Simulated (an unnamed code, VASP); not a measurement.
**One calculation of Na, two programs**

```
CELL_PARAMETERS angstrom
-2.13868 2.11750 2.11750
2.11750 -2.13868 2.11750
2.11750 2.11750 -2.13868
ATOMIC_POSITIONS crystal
Na 0.00000 0.00000 0.00000
```

Change from the starting cell: equal xy, yz and zx shear strains of -1 %.

Alike in both runs: task single point; functional PBE; k mesh 12 × 12 × 12; occupations fermi-dirac, width 0.05 eV; no spin polarisation.

```csv
,VASP,unnamed code
version,VASP 6.6.1,unnamed code
potentials or method,"VASP PAW PBE potentials, release 64 (Na_pv), cutoff 520 eV","all-electron LAPW, scalar-relativistic"
```

```csv
,VASP,unnamed code,unnamed code less VASP
pressure (GPa),-0.2,-0.2,+0.03
```

The unnamed code ran all-electron here, and VASP with PAW potentials.

How long it took:

- unnamed code: 5.5 s of wall time on 1 thread of an AMD EPYC 7B13 (Zen 3), started by `dft run input.yaml --threads 1 --pin off --max-ram 3072MiB --backend cpu --events-out ev --progress --plain --runs-dir out`.

Each run was timed once on a shared host, so it is rough. A run may also have computed things that aren't shown. The unnamed code was a development build.
